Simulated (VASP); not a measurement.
# AlCd in VASP: further runs

Runs on AlCd. Level: PBE. Tasks: single point.

Program: VASP 6.6.1. These are calculated values, not measurements. Logs are shortened: lines on timing, memory, paths and dates and some standing lists are left out, and cuts for length are marked.

**1. The cell of the first run**

The structure is trigonal, space group R-3m (No. 166). The conventional cell has a = 3.839 Å, b = 3.839 Å, c = 9.557 Å, α = 90.00°, β = 90.00°, γ = 120.00°. Within 3.6 Å of Al (site symmetry -3m) lie 6 Cd at 2.73 Å. Within 3.6 Å of Cd (site symmetry -3m) lie 6 Al at 2.73 Å.

**2. Single point, PBE (20.33 Å³/atom)**

INCAR

```
SYSTEM = AlCd
ALGO = Normal
EDIFF = 1E-7
ENCUT = 520
GGA = PE
ISIF = 2
ISMEAR = -1
LASPH = .TRUE.
LCHARG = .FALSE.
LREAL = .FALSE.
LWAVE = .FALSE.
NBANDS = 14
NELM = 100
PREC = Accurate
SIGMA = 0.05
```

KPOINTS

```
k-points
0
G
  9 9 9
  0 0 0
```

POSCAR

```
AlCd
1.0
    1.9196272258      1.1082972907      3.1857601418
   -1.9196272258      1.1082972907      3.1857601418
    0.0000000000     -2.2165945914      3.1857601418
Al Cd
1 1
Direct
    0.5000000000      0.5000000000      0.5000000000
    0.0000000000      0.0000000000      0.0000000000
```

Potentials or basis: VASP PAW PBE potentials, release 64 (Al, Cd).

Launch:

```bash
> cat potpaw_PBE.64/Al/POTCAR potpaw_PBE.64/Cd/POTCAR > POTCAR
> mpirun -np 1 vasp_std > vasp.out
```

OUTCAR:

```text
SYSTEM = AlCd
   EDIFF = 1E-7
   ENCUT = 520
   GGA = PE
   ISIF = 2
   ISMEAR = -1
   LASPH = .TRUE.
   LREAL = .FALSE.
   NELM = 100
   PREC = Accurate

 ion  position               nearest neighbor table
   1  0.500  0.500  0.500-   2 2.73   2 2.73   2 2.73   2 2.73   2 2.73   2 2.73
   2  0.000  0.000  0.000-   1 2.73   1 2.73   1 2.73   1 2.73   1 2.73   1 2.73

  LATTYP: Found a trigonal (rhomboedric) cell.
 ALAT       =     3.8810255412
 COS(alpha) =     0.5107049799

  Lattice vectors:

 A1 = (   1.9196272258,   1.1082972907,   3.1857601418)
 A2 = (  -1.9196272258,   1.1082972907,   3.1857601418)
 A3 = (   0.0000000000,  -2.2165945914,   3.1857601418)

Analysis of symmetry for initial positions (statically):
=====================================================================
 Subroutine PRICEL returns:
 Original cell was already a primitive cell.

 Routine SETGRP: Setting up the symmetry group for a
 trigonal (rhombohedral) supercell.

 Subroutine GETGRP returns: Found 12 space group operations
 (whereof 12 operations were pure point group operations)
 out of a pool of 12 trial point group operations.

The static configuration has the point symmetry D_3d.

Analysis of symmetry for dynamics (positions and initial velocities):
=====================================================================
 Subroutine PRICEL returns:
 Original cell was already a primitive cell.

 Routine SETGRP: Setting up the symmetry group for a
 trigonal (rhombohedral) supercell.

 Subroutine GETGRP returns: Found 12 space group operations
 (whereof 12 operations were pure point group operations)
 out of a pool of 12 trial point group operations.

The dynamic configuration has the point symmetry D_3d.

 Subroutine INISYM returns: Found 12 space group operations
 (whereof 12 operations are pure point group operations),
 and found     1 'primitive' translations

----------------------------------------------------------------------------------------

                                     Primitive cell

  volume of cell :      40.6666

  direct lattice vectors                    reciprocal lattice vectors
     1.919627226  1.108297291  3.185760142     0.260467237  0.150380830  0.104632276
    -1.919627226  1.108297291  3.185760142    -0.260467237  0.150380830  0.104632276
     0.000000000 -2.216594591  3.185760142     0.000000000 -0.300761659  0.104632275

  length of vectors
     3.881025541  3.881025541  3.881025543     0.318442285  0.318442285  0.318442285

  position of ions in fractional coordinates (direct lattice)
     0.500000000  0.500000000  0.500000000
     0.000000000  0.000000000  0.000000000

  ion indices of the primitive-cell ions
   primitive index   ion index
                 1           1
                 2           2

----------------------------------------------------------------------------------------

 KPOINTS: k-points

Automatic generation of k-mesh.
 Grid dimensions read from file:
 generate k-points for:    9    9    9

 Generating k-lattice:

  Cartesian coordinates                     Fractional coordinates (reciprocal lattice)
     0.028940804  0.016708981  0.011625808     0.111111111 -0.000000000  0.000000000
    -0.028940804  0.016708981  0.011625808    -0.000000000  0.111111111  0.000000000
     0.000000000 -0.033417962  0.011625808     0.000000000  0.000000000  0.111111111

  Length of vectors
     0.035382476  0.035382476  0.035382476

  Shift w.r.t. Gamma in fractional coordinates (k-lattice)
     0.000000000  0.000000000  0.000000000

 Subroutine IBZKPT returns following result:
 ===========================================

 Found     85 irreducible k-points:

 Following reciprocal coordinates:
            Coordinates               Weight
  0.000000  0.000000  0.000000      1.000000
  0.111111  0.000000  0.000000      6.000000
  0.222222  0.000000  0.000000      6.000000
  0.333333 -0.000000  0.000000      6.000000
  0.444444  0.000000  0.000000      6.000000
  0.111111  0.111111  0.000000      6.000000
[... 16 lines left out ...]
 -0.333333  0.333333  0.000000      6.000000
  0.444444  0.444444  0.000000      6.000000
 [... further k-points ...]
   k-points           NKPTS =     85   k-points in BZ     NKDIM =     85   number of bands    NBANDS=     14
   number of dos      NEDOS =    301   number of ions     NIONS =      2
   total plane-waves  NPLWV =  27000
   dimension x,y,z NGX =    30 NGY =   30 NGZ =   30
   dimension x,y,z NGXF=    60 NGYF=   60 NGZF=   60
   ions per type =               1   1
   NGX,Y,Z   is equivalent  to a cutoff of  12.85, 12.85, 12.85 a.u.
   NGXF,Y,Z  is equivalent  to a cutoff of  25.70, 25.70, 25.70 a.u.
 SYSTEM =  AlCd
   PREC   = accura    normal or accurate (medium, high low for compatibility)
   ISTART =      0    job   : 0-new  1-cont  2-samecut
   ICHARG =      2    charge: 1-file 2-atom 10-const
   ISPIN  =      1    spin polarized calculation?
   LNONCOLLINEAR =      F non collinear calculations
   LSORBIT =      F    spin-orbit coupling
   LASPH  =      T    aspherical Exc in radial PAW
   ENCUT  =  520.0 eV  38.22 Ry    6.18 a.u.   7.22  7.22  7.22*2*pi/ulx,y,z
   NELM   =    100;   NELMIN=  2; NELMDL= -5     # of ELM steps
   EDIFF  = 0.1E-06   stopping-criterion for ELM
   LREAL  =      F    real-space projection
   EDIFFG = 0.1E-05   stopping-criterion for IOM
   NSW    =      0    number of steps for IOM
   IBRION =     -1    ionic relax: 0-MD 1-quasi-New 2-CG
   NFREE  =      0    steps in history (QN), initial steepest desc. (CG)
   ISIF   =      2    stress and relaxation
   ISYM   =      2    0-nonsym 1-usesym 2-fastsym
   POTIM  = 0.5000    time-step for ionic-motion
   TEBEG  =    0.0;   TEEND  =   0.0 temperature during run
   PSTRESS=    0.0 pullay stress
   NELECT =      15.0000    total number of electrons
   NUPDOWN=      -1.0000    fix difference up-down
   EMIN   =  10.00;   EMAX   =-10.00  energy-range for DOS
   EFERMI =   0.00;   METHOD = LEGACY
   ISMEAR =    -1;   SIGMA  =   0.05  broadening in eV -4-tet -1-fermi 0-gaus
   EFERMI_NEDOS =   21; number of points for ismear=-14 and -15
   IALGO  =     38    algorithm
   IMIX   =      4    mixing-type and parameters
     AMIX     =   0.40;   BMIX     =  1.00
     AMIX_MAG =   1.60;   BMIX_MAG =  1.00
  volume/ion in A,a.u.               =      20.33       137.22
  Fermi-wavevector in a.u.,A,eV,Ry     =   1.174067  2.218664 18.754713  1.378432
  Thomas-Fermi vector in A             =   2.310470
   LORBIT       =      0    0 simple, 1 ext, 2 COOP (PROOUT), +10 PAW based schemes
   GGA     = PE    functional components
   LHFCALC =     F    Hartree Fock is set to
   AEXX    =    0.0000 exact exchange contribution
   IVDW    =     0    specifies the selected vdW correction
   LEPSILON=     F    determine dielectric tensor
   LRPA    =     F    only Hartree local field effects (RPA)
 non-spin polarized calculation
  energy-cutoff  :      520.00
  volume of cell :       40.67
 maximum number of plane-waves:      1107
 NGX is ok and might be reduce to    30
   NGX = 15   NGY = 15   NGZ = 15

 number of electron      15.0000003 magnetization

 Free energy of the ion-electron system (eV)
  ---------------------------------------------------
  ext. energy  EPLUGINS =         0.00000000
  ---------------------------------------------------
  free energy    TOTEN  =        -3.67659907 eV

  energy without entropy =       -3.66888146  energy(sigma->0) =       -3.67274027

 E-fermi :   4.4385     XC(G=0): -10.3413

 val. band max:        4.4324641083   @ k =  -0.4444  -0.4444   0.3333
 cond. band min:       4.4820642954   @ k =   0.3333   0.2222   0.1111
 fundamental gap:      0.0496001872
 Fermi energy:         4.4384668334

 k-point     1 :       0.0000    0.0000    0.0000
  band No.  band energies     occupation
      1      -4.9949      2.00000
      2      -4.6636      2.00000
      3      -4.6636      2.00000
      4      -4.6111      2.00000
      5      -4.5931      2.00000
      6      -4.5931      2.00000
      7       7.8981      0.00000
      8       8.1789      0.00000
      9       8.1789      0.00000
     10      12.1007      0.00000
     11      12.4019      0.00000
     12      12.4019      0.00000
     13      12.9253      0.00000
     14      13.4819      0.00000

 k-point     2 :       0.1111    0.0000    0.0000
  band No.  band energies     occupation
      1      -4.8119      2.00000
      2      -4.6770      2.00000
      3      -4.6732      2.00000
      4      -4.5905      2.00000
      5      -4.5854      2.00000
      6      -4.5730      2.00000
      7       6.8332      0.00000
      8       7.9058      0.00000
      9       8.1379      0.00000
     10      11.5470      0.00000
     11      12.3754      0.00000
     12      12.6097      0.00000
     13      13.6069      0.00000
     14      13.7131      0.00000

 k-point     3 :       0.2222    0.0000    0.0000
  band No.  band energies     occupation
      1      -4.7193      2.00000
      2      -4.7095      2.00000
      3      -4.6866      2.00000
      4      -4.5228      2.00000
      5      -4.5089      2.00000
      6      -4.1406      2.00000
      7       4.4972      0.47234
      8       7.9014      0.00000
      9       8.1036      0.00000
     10      10.7646      0.00000
     11      11.5601      0.00000
     12      11.6297      0.00000
     13      13.6587      0.00000
     14      13.7864      0.00000
[... 324 lines left out ...]
 k-point    23 :      -0.3333    0.3333    0.0000
  band No.  band energies     occupation
      1      -5.0173      2.00000
      2      -4.6846      2.00000
      3      -4.6221      2.00000
      4      -4.4948      2.00000
      5      -4.3679      2.00000
      6      -0.0876      2.00000
      7       1.3889      2.00000
      8       2.1198      2.00000
      9       5.9170      0.00000
     10       7.9058      0.00000
     11      13.4339      0.00000
     12      13.4396      0.00000
     13      14.8549      0.00000
     14      15.4600      0.00000

 k-point    24 :       0.4444    0.4444    0.0000
  band No.  band energies     occupation
      1      -5.2367      2.00000
      2      -4.7747      2.00000
      3      -4.5485      2.00000
      4      -4.3121      2.00000
      5      -4.3092      2.00000
      6      -0.5113      2.00000
      7       1.9218      2.00000
      8       4.5052      0.41645
      9       4.6991      0.01083
     10       5.8333      0.00000
     11       8.7575      0.00000
     12      17.9565      0.00000
     13      17.9620      0.00000
     14      18.6468      0.00000

 [... further k-points ...]

------------------------ aborting loop because EDIFF is reached ----------------------------------------

  FORCE on cell =-STRESS in cart. coord.  units (eV):
  Direction    XX          YY          ZZ          XY          YZ          ZX
  --------------------------------------------------------------------------------------
  -------------------------------------------------------------------------------------
  Total        1.9857947      1.9857947      1.9453471      0.0000000     -0.0000000      0.0000000
  in kB       78.2361419     78.2361417     76.6425935      0.0000000     -0.0000001      0.0000000
  external PRESSURE =      77.7049590 kB  Pullay stress =       0.0000000 kB

 VOLUME and BASIS-vectors are now :
 -----------------------------------------------------------------------------
  energy-cutoff  :      520.00
  volume of cell :       40.67
      direct lattice vectors                 reciprocal lattice vectors
     1.919627226  1.108297291  3.185760142     0.260467237  0.150380830  0.104632276
    -1.919627226  1.108297291  3.185760142    -0.260467237  0.150380830  0.104632276
     0.000000000 -2.216594591  3.185760142     0.000000000 -0.300761659  0.104632275

 POSITION                                       TOTAL-FORCE (eV/Angst)
 -----------------------------------------------------------------------------------
      0.00000     -0.00000      4.77864        -0.000000      0.000000      0.000000
      0.00000      0.00000      0.00000         0.000000     -0.000000      0.000000
 -----------------------------------------------------------------------------------
    total drift:                                0.000000      0.000000      0.000000

  FREE ENERGIE OF THE ION-ELECTRON SYSTEM (eV)
  ---------------------------------------------------
  free  energy   TOTEN  =        -3.6765990696 eV

  energy  without entropy=       -3.6688814622  energy(sigma->0) =       -3.67274027
```

Run time: 41 s. Hardware: 1 thread of Intel Xeon Platinum 8488C (Sapphire Rapids), shared host; peak memory 0.2 GiB.

What came out:

```yaml
Free_energy: -3.6766 eV
Pressure: 7.8 GPa
Band_gap_on_the_k_mesh: zero (an odd number of electrons rules out a gap without spin polarisation)
```

Caveat: the cell stands under pressure.

**3. Single point, PBE (20.72 Å³/atom)**

This run uses another cell than the first one, of 20.72 Å³/atom.

INCAR

```
PREC = Accurate
ENCUT = 520
EDIFF = 1E-7
ISMEAR = -1
SIGMA = 0.05
LREAL = False
LASPH = True
NELM = 80
ALGO = Normal
ISIF = 2
LWAVE = False
LCHARG = False
GGA = PE
NBANDS = 14
```

KPOINTS

```
Automatic mesh
0
Gamma
  9 9 9
```

POSCAR

```
AlCd
1.0
    1.9318544805      1.1153566994      3.2060521548
   -1.9318544805      1.1153566994      3.2060521548
    0.0000000000     -2.2307134090      3.2060521548
Al Cd
1 1
Direct
    0.5000000000      0.5000000000      0.5000000000
    0.0000000000      0.0000000000      0.0000000000
```

Potentials or basis: VASP PAW PBE potentials, release 64 (Al, Cd).

Launch:

```bash
> cat potpaw_PBE.64/Al/POTCAR potpaw_PBE.64/Cd/POTCAR > POTCAR
> mpirun -np 1 vasp_std > vasp.out
```

It took 54 s on 1 thread of Intel Xeon Platinum 8488C (Sapphire Rapids), shared host; peak memory 0.2 GiB.

The run converged. Its results:

| Quantity | Value |
| --- | --- |
| Free energy | -3.7110 eV |
| Pressure | 6.4 GPa |
| Band gap on the k mesh | zero (an odd number of electrons rules out a gap without spin polarisation) |

Stress tensor (GPa, compression positive):
```
6.39 0.00 0.00
0.00 6.39 0.00
0.00 0.00 6.30
```

Levels at points of the mesh, in eV from the Fermi level:
```
           k point  band 5  band 6  band 7  band 8  band 9  band 10
(0.00, 0.00, 0.00)   -8.98   -8.98    3.41    3.68    3.68     7.59
```

Caveat: the cell stands under pressure.

[end of part 1 of 2]
